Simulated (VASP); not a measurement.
# Ce (Fm-3m) in VASP: further runs

The runs below take Ce through single point, with LDA+U.

All numbers are computed with VASP 6.6.1; they aren't measurements. Logs are shortened: lines on timing, memory, paths and dates and some standing lists are left out, and cuts for length are marked.

### Step 1. The cell of the first run

Symmetry: Fm-3m, No. 225, cubic system. The conventional cell has a = 5.161 Å, b = 5.161 Å, c = 5.161 Å, α = 90.00°, β = 90.00°, γ = 90.00°. Within 4.8 Å of Ce (site symmetry m-3m) lie 12 Ce at 3.65 Å.

### Step 2. Single point, LDA+U, collinear spin, ferromagnetic start

The input, INCAR:

```
  ALGO = Normal
  EDIFF = 1E-6
  ENCUT = 500
  GGA_COMPAT = F
  ISIF = 2
  ISMEAR = -1
  ISPIN = 2
  LASPH = T
  LCHARG = F
  LDAU = T
  LDAUJ = 0
  LDAUL = 3
  LDAUPRINT = 1
  LDAUTYPE = 2
  LDAUU = 1
  LMAXMIX = 6
  LORBIT = 11
  LREAL = F
  LWAVE = F
  MAGMOM = 1
  NBANDS = 16
  NELM = 200
  PREC = Accurate
  SIGMA = 0.1
```

The input, KPOINTS:

```
k-points
0
Gamma
  10 10 10
```

The input, POSCAR:

```
Ce
1.0
    0.0000000000      2.5806000000      2.5806000000
    2.5806000000      0.0000000000      2.5806000000
    2.5806000000      2.5806000000      0.0000000000
Ce
1
Direct
    0.0000000000      0.0000000000      0.0000000000
```

Potentials or basis: VASP PAW LDA potentials, release 64 (Ce).

Run with:

```console
cat potpaw_LDA.64/Ce/POTCAR > POTCAR
mpirun -np 1 vasp_std > vasp.out
```

OUTCAR:

```text
EDIFF = 1E-6
   ENCUT = 500
   ISIF = 2
   ISMEAR = -1
   ISPIN = 2
   LASPH = T
   LORBIT = 11
   LREAL = F
   NELM = 200
   PREC = Accurate

 ion  position               nearest neighbor table
   1  0.000  0.000  0.000-

  LATTYP: Found a face centered cubic cell.
 ALAT       =     5.1612000000

  Lattice vectors:

 A1 = (   0.0000000000,   2.5806000000,   2.5806000000)
 A2 = (   2.5806000000,   0.0000000000,   2.5806000000)
 A3 = (   2.5806000000,   2.5806000000,   0.0000000000)

Analysis of symmetry for initial positions (statically):
=====================================================================
 Subroutine PRICEL returns:
 Original cell was already a primitive cell.

 Routine SETGRP: Setting up the symmetry group for a
 face centered cubic supercell.

 Subroutine GETGRP returns: Found 48 space group operations
 (whereof 48 operations were pure point group operations)
 out of a pool of 48 trial point group operations.

The static configuration has the point symmetry O_h .

Analysis of symmetry for dynamics (positions and initial velocities):
=====================================================================
 Subroutine PRICEL returns:
 Original cell was already a primitive cell.

 Routine SETGRP: Setting up the symmetry group for a
 face centered cubic supercell.

 Subroutine GETGRP returns: Found 48 space group operations
 (whereof 48 operations were pure point group operations)
 out of a pool of 48 trial point group operations.

The dynamic configuration has the point symmetry O_h .

Analysis of structural, dynamic, and magnetic symmetry:
=====================================================================
[... 183 lines left out ...]
  o =  0.0872  v = -0.0001  0.0000 -0.0001 -1.0000  0.0001  0.0000 -0.0002  0.0000  0.0000  0.0000  0.0000  0.0000  0.0000  0.0000      0.0000  0.0000  0.0000  0.0000  0.0000  0.0000  0.0000  0.0000  0.0000  0.0000  0.0000  0.0000  0.0000  0.0000
  o =  0.0872  v = -0.0171 -0.0000 -0.0132 -0.0002 -0.6122 -0.0000  0.7904  0.0000  0.0000  0.0000  0.0000  0.0000  0.0000  0.0000      0.0000  0.0000  0.0000  0.0000  0.0000  0.0000  0.0000  0.0000  0.0000  0.0000  0.0000  0.0000  0.0000  0.0000
  o =  0.0872  v =  0.7904 -0.0000  0.6122 -0.0001 -0.0132  0.0000  0.0171  0.0000  0.0000  0.0000  0.0000  0.0000  0.0000  0.0000      0.0000  0.0000  0.0000  0.0000  0.0000  0.0000  0.0000  0.0000  0.0000  0.0000  0.0000  0.0000  0.0000  0.0000
  o =  0.0872  v =  0.0000  0.0000  0.0000  0.0000  0.0000  0.0000  0.0000 -0.0001 -0.0000 -0.0001 -1.0000  0.0002  0.0000 -0.0002      0.0000  0.0000  0.0000  0.0000  0.0000  0.0000  0.0000  0.0000  0.0000  0.0000  0.0000  0.0000  0.0000  0.0000
  o =  0.0872  v =  0.0000  0.0000  0.0000  0.0000  0.0000  0.0000  0.0000  0.0163 -0.0000  0.0126  0.0003  0.6122  0.0000 -0.7904      0.0000  0.0000  0.0000  0.0000  0.0000  0.0000  0.0000  0.0000  0.0000  0.0000  0.0000  0.0000  0.0000  0.0000
  o =  0.0872  v =  0.0000  0.0000  0.0000  0.0000  0.0000  0.0000  0.0000 -0.7904 -0.0000 -0.6122  0.0001  0.0126 -0.0000 -0.0163      0.0000  0.0000  0.0000  0.0000  0.0000  0.0000  0.0000  0.0000  0.0000  0.0000  0.0000  0.0000  0.0000  0.0000
  o =  0.1557  v = -0.0000 -1.0000 -0.0000  0.0000  0.0000 -0.0000 -0.0000  0.0000  0.0000  0.0000  0.0000  0.0000  0.0000  0.0000      0.0000  0.0000  0.0000  0.0000  0.0000  0.0000  0.0000  0.0000  0.0000  0.0000  0.0000  0.0000  0.0000  0.0000
  o =  0.1557  v =  0.0000  0.0000  0.0000  0.0000  0.0000  0.0000  0.0000  0.0000 -1.0000  0.0000  0.0000 -0.0000 -0.0000 -0.0000      0.0000  0.0000  0.0000  0.0000  0.0000  0.0000  0.0000  0.0000  0.0000  0.0000  0.0000  0.0000  0.0000  0.0000

 number of electron      12.0000000 magnetization      -0.0002878

 Free energy of the ion-electron system (eV)
  ---------------------------------------------------
  ext. energy  EPLUGINS =         0.00000000
  ---------------------------------------------------
  free energy    TOTEN  =        -6.03681454 eV

  energy without entropy =       -5.87034689  energy(sigma->0) =       -5.95358071

 E-fermi :   6.5665     XC(G=0): -10.2866

 val. band max:        6.5600052488   @ k =   0.4000   0.2000   0.1000
 cond. band min:       6.5666112549   @ k =  -0.4000   0.3000   0.0000
 fundamental gap:      0.0066060060
 Fermi energy:         6.5665355733

 spin component 1

 k-point     1 :       0.0000    0.0000    0.0000
  band No.  band energies     occupation
      1     -28.1018      1.00000
      2     -10.1247      1.00000
      3     -10.1247      1.00000
      4     -10.1247      1.00000
      5       3.2795      1.00000
      6       6.5464      0.55025
[... 895 lines left out ...]
      5       5.1461      1.00000
      6       5.6301      0.99991
[... 8 lines left out ...]
     15      10.8831      0.00000
     16      12.0067      0.00000

 [... further k-points ...]

------------------------ aborting loop because EDIFF is reached ----------------------------------------

  FORCE on cell =-STRESS in cart. coord.  units (eV):
  Direction    XX          YY          ZZ          XY          YZ          ZX
  --------------------------------------------------------------------------------------
  -------------------------------------------------------------------------------------
  Total       -1.9792968     -1.9792968     -1.9792968     -0.0000000      0.0000000      0.0000000
  in kB      -92.2633969    -92.2633969    -92.2633969     -0.0000000      0.0000000      0.0000000
  external PRESSURE =     -92.2633969 kB  Pullay stress =       0.0000000 kB

 VOLUME and BASIS-vectors are now :
 -----------------------------------------------------------------------------
  energy-cutoff  :      500.00
  volume of cell :       34.37
      direct lattice vectors                 reciprocal lattice vectors
     0.000000000  2.580600000  2.580600000    -0.193753391  0.193753391  0.193753391
     2.580600000  0.000000000  2.580600000     0.193753391 -0.193753391  0.193753391
     2.580600000  2.580600000  0.000000000     0.193753391  0.193753391 -0.193753391

 POSITION                                       TOTAL-FORCE (eV/Angst)
 -----------------------------------------------------------------------------------
      0.00000      0.00000      0.00000         0.000000      0.000000      0.000000
 -----------------------------------------------------------------------------------
    total drift:                               -0.000000      0.000000      0.000000

  FREE ENERGIE OF THE ION-ELECTRON SYSTEM (eV)
  ---------------------------------------------------
  free  energy   TOTEN  =        -6.0368145396 eV

  energy  without entropy=       -5.8703468894  energy(sigma->0) =       -5.95358071

 total charge

# of ion       s       p       d       f       tot
--------------------------------------------------
    1        2.087   5.604   0.981   0.974   9.646

 magnetization (x)

# of ion       s       p       d       f       tot
--------------------------------------------------
    1       -0.000   0.000  -0.000  -0.000  -0.000
```

OSZICAR:

```text
N       E                     dE             d eps       ncg     rms          rms(c)
DAV:   1     0.889920644530E+02    0.88992E+02   -0.46509E+03  3040   0.787E+02
[... 30 lines left out ...]
DAV:  32    -0.603691360368E+01    0.19321E-03   -0.87699E-05  3008   0.747E-02    0.810E-01
DAV:  33    -0.603690522631E+01    0.83774E-05   -0.60068E-05  3928   0.558E-02    0.944E-01
DAV:  34    -0.603683206036E+01    0.73166E-04   -0.33360E-05  3008   0.476E-02    0.438E-01
DAV:  35    -0.603681888916E+01    0.13171E-04   -0.12316E-05  3736   0.258E-02    0.992E-02
DAV:  36    -0.603681569825E+01    0.31909E-05   -0.34494E-06  3080   0.151E-02    0.825E-02
DAV:  37    -0.603681466271E+01    0.10355E-05   -0.14990E-06  2904   0.948E-03    0.106E-02
DAV:  38    -0.603681453961E+01    0.12311E-06   -0.43111E-07  1536   0.509E-03
   1 F= -.60368145E+01 E0= -.59535807E+01  d E =-.166468E+00  mag=    -0.0003
```

Run time: 4.3 min. Hardware: 1 thread of Intel Xeon 8481C, shared host; peak memory 0.19 GiB.

Results:

```yaml
Free_energy: -6.0368 eV
Pressure: -9.2 GPa
Band_gap_on_the_k_mesh: zero (filled and empty bands overlap)
Net_moment: 0.00 μB per cell
Valence_electrons_inside_the_program's_atomic_spheres: Ce 9.65
```

Eigenvalues of the final occupation matrices:
```csv
site,spin,trace,eigenvalues
site 1 f,1,0.49,0.02 0.02 0.02 0.09 0.09 0.09 0.16
site 1 f,2,0.49,0.02 0.02 0.02 0.09 0.09 0.09 0.16
```

Caveat: the magnetic or orbital state may not be the lowest; the cell stands under tension; the moments typed at the start vanished in this run; spin-orbit coupling is left out, which moves the levels of the heavy elements.

### Step 3. Single point, LDA+U, collinear spin, ferromagnetic start

POSCAR is that of step 2.

The input, INCAR.step1:

```
SYSTEM = Ce
ALGO     = Normal         ! electronic algorithm
EDIFF    = 1E-6           ! SCF threshold, eV
ENCUT    = 400            ! plane-wave cutoff, eV
GGA_COMPAT= .FALSE.      
ISIF     = 2              ! what is computed and relaxed
ISMEAR   = -1             ! smearing method
ISPIN    = 2              ! spin polarisation
LASPH    = .TRUE.         ! aspherical terms in the spheres
LCHARG   = .TRUE.         ! write CHGCAR
LDAU     = .TRUE.         ! DFT+U
LDAUJ    = 0            
LDAUL    = 3              ! shell
LDAUPRINT= 1            
LDAUTYPE = 2            
LDAUU    = 3              ! U, eV
LMAXMIX  = 6              ! l up to which the mixer works
LORBIT   = 11             ! projections on sites
LREAL    = .FALSE.        ! projectors in reciprocal space
LWAVE    = .FALSE.        ! write WAVECAR
MAGMOM   = 1              ! initial moments
NBANDS   = 16             ! bands
NEDOS    = 2001           ! points of the DOS
NELM     = 200            ! most SCF steps
PREC     = Accurate       ! precision mode
SIGMA    = 0.1            ! smearing width, eV
```

The input, KPOINTS.step1:

```
k-points
0
G
  10 10 10
  0 0 0
```

The input, INCAR.step2:

```
SYSTEM = Ce
ALGO     = Normal         ! electronic algorithm
EDIFF    = 1E-6           ! SCF threshold, eV
ENCUT    = 400            ! plane-wave cutoff, eV
GGA_COMPAT= .FALSE.      
ICHARG   = 11             ! starting density
ISIF     = 2              ! what is computed and relaxed
ISMEAR   = -5             ! smearing method
ISPIN    = 2              ! spin polarisation
LASPH    = .TRUE.         ! aspherical terms in the spheres
LCHARG   = .FALSE.        ! write CHGCAR
LDAU     = .TRUE.         ! DFT+U
LDAUJ    = 0            
LDAUL    = 3              ! shell
LDAUPRINT= 1            
LDAUTYPE = 2            
LDAUU    = 3              ! U, eV
LMAXMIX  = 6              ! l up to which the mixer works
LORBIT   = 10             ! projections on sites
LREAL    = .FALSE.        ! projectors in reciprocal space
LWAVE    = .FALSE.        ! write WAVECAR
MAGMOM   = 1              ! initial moments
NBANDS   = 16             ! bands
NEDOS    = 1001           ! points of the DOS
NELM     = 200            ! most SCF steps
PREC     = Accurate       ! precision mode
SIGMA    = 0.1            ! smearing width, eV
```

The input, KPOINTS.step2:

```
k-points
0
G
  15 15 15
  0 0 0
```

Potentials or basis: VASP PAW LDA potentials, release 64 (Ce).

Run with:

```console
cat potpaw_LDA.64/Ce/POTCAR > POTCAR
cp INCAR.step1 INCAR
cp KPOINTS.step1 KPOINTS
mpirun -np 1 vasp_std > vasp.out
cp INCAR.step2 INCAR
cp KPOINTS.step2 KPOINTS
mpirun -np 1 vasp_std > vasp.out
```

Run time: 89 s. Hardware: 1 thread of Intel Xeon 8481C, shared host; peak memory 0.19 GiB.

It converged, with:

* Net moment: 0.05 μB per cell
* Site moments: Ce +0.04 μB
* Valence electrons inside the program's atomic spheres: Ce 9.56

Levels at points of the mesh, in eV from the Fermi level:
Spin up:
```
           k point  band 4  band 5  band 6  band 7  band 8  band 9
(0.00, 0.00, 0.00)  -17.07   -3.40   -0.25    0.41    0.41    0.41
```
Spin down:
```
           k point  band 4  band 5  band 6  band 7  band 8  band 9
(0.00, 0.00, 0.00)  -17.05   -3.39   -0.22    0.46    0.46    0.46
```

Eigenvalues of the final occupation matrices:
| site | spin | trace | eigenvalues |
| --- | --- | --- | --- |
| site 1 f | 1 | 0.45 | 0.01 0.01 0.01 0.06 0.06 0.06 0.23 |
| site 1 f | 2 | 0.41 | 0.01 0.01 0.01 0.05 0.05 0.05 0.23 |

Caveat: the magnetic or orbital state may not be the lowest; the moments typed at the start vanished in this run; spin-orbit coupling is left out, which moves the levels of the heavy elements. The state reached can hang on the start; a lower one may exist.

### Step 4. Single point, LDA+U, collinear spin, ferromagnetic start

The input, INCAR:

```
SYSTEM = Ce
PREC     = Accurate       ! precision mode
ENCUT    = 500            ! plane-wave cutoff, eV
EDIFF    = 1E-6           ! SCF threshold, eV
ISMEAR   = -1             ! smearing method
SIGMA    = 0.1            ! smearing width, eV
LREAL    = .FALSE.        ! projectors in reciprocal space
LASPH    = .TRUE.         ! aspherical terms in the spheres
NELM     = 200            ! most SCF steps
ALGO     = Normal         ! electronic algorithm
ISIF     = 2              ! what is computed and relaxed
LWAVE    = .FALSE.        ! write WAVECAR
LCHARG   = .FALSE.        ! write CHGCAR
ISPIN    = 2              ! spin polarisation
MAGMOM   = 1              ! initial moments
LORBIT   = 11             ! projections on sites
LMAXMIX  = 6              ! l up to which the mixer works
LDAU     = .TRUE.         ! DFT+U
LDAUTYPE = 2            
LDAUL    = 3              ! shell
LDAUU    = 5              ! U, eV
LDAUJ    = 0            
LDAUPRINT= 1            
GGA      = CA             ! functional
NBANDS   = 16             ! bands
GGA_COMPAT= .FALSE.
```

The input, KPOINTS:

```
regular mesh
0
G
  10 10 10
  0 0 0
```

POSCAR is that of step 3.

Run with:

```console
cat potpaw_LDA.64/Ce/POTCAR > POTCAR
mpirun -np 1 vasp_std > vasp.out
```

Run time: 6.1 min. Hardware: 1 thread of Intel Xeon (Emerald Rapids), shared host; peak memory 0.2 GiB.

It converged, with:

```yaml
Free_energy: -4.5202 eV
Pressure: -8.5 GPa
Net_moment: 0.37 μB per cell
Site_moments: Ce +0.32 μB
Valence_electrons_inside_the_program's_atomic_spheres: Ce 9.55
```

Levels at points of the mesh, in eV from the Fermi level:
Spin up:
| k point | band 3 | band 4 | band 5 | band 6 | band 7 | band 8 | band 9 | band 10 |
| --- | --- | --- | --- | --- | --- | --- | --- | --- |
| (0.00, 0.00, 0.00) | -17.40 | -17.40 | -3.47 | 0.18 | 0.18 | 0.18 | 0.24 | 1.26 |
| (0.50, 0.00, 0.00) | -17.57 | -17.57 | -1.96 | -0.03 | 0.42 | 0.42 | 0.66 | 0.93 |
| (0.50, 0.50, 0.00) | -17.88 | -17.88 | -2.20 | -1.62 | 0.29 | 0.41 | 0.41 | 0.82 |
Spin down:
```
           k point  band 2  band 3  band 4  band 5  band 6  band 7  band 8  band 9  band 10  band 11
(0.00, 0.00, 0.00)  -17.28  -17.28  -17.28   -3.40   -0.06    1.00    1.00    1.00     1.33     1.33
(0.50, 0.00, 0.00)  -18.63  -17.45  -17.45   -1.90    0.29    0.81    1.03    1.03     1.14     1.14
(0.50, 0.50, 0.00)  -18.54  -17.76  -17.76   -2.12   -1.56    0.50    1.07    1.09     1.09     1.11
```

Eigenvalues of the final occupation matrices:
```csv
site,spin,trace,eigenvalues
site 1 f,1,0.51,0.01 0.01 0.01 0.08 0.14 0.14 0.14
site 1 f,2,0.23,0.00 0.00 0.00 0.02 0.02 0.02 0.17
```

Caveat: the magnetic or orbital state may not be the lowest; the cell stands under tension; spin-orbit coupling is left out, which moves the levels of the heavy elements.

### Step 5. Summary

```tsv
U	cutoff (eV)	k mesh for the DOS	occupations for the DOS	gap on the mesh (eV)	pressure (GPa)	moment (μB)
Ce f U = 1.0 eV	500	-	-	none	-9.2	0.00
Ce f U = 3.0 eV	400	15 × 15 × 15	tetrahedron	-	-	0.05
Ce f U = 5.0 eV	500	-	-	none	-8.5	0.37
```

Alike in all rows: task single point; level LDA+U; potentials or basis VASP PAW LDA potentials, release 64 (Ce); spin collinear, ferromagnetic start; cell as given; k mesh 10 × 10 × 10; smearing fermi-dirac 0.1 eV.

Caveats: the magnetic or orbital state may not be the lowest; spin-orbit coupling is left out, which moves the levels of the heavy elements; the cell stands under tension (at least some runs); the moments typed at the start vanished in this run (at least some runs).

Absolute energies hang on the potentials; compare differences alone.
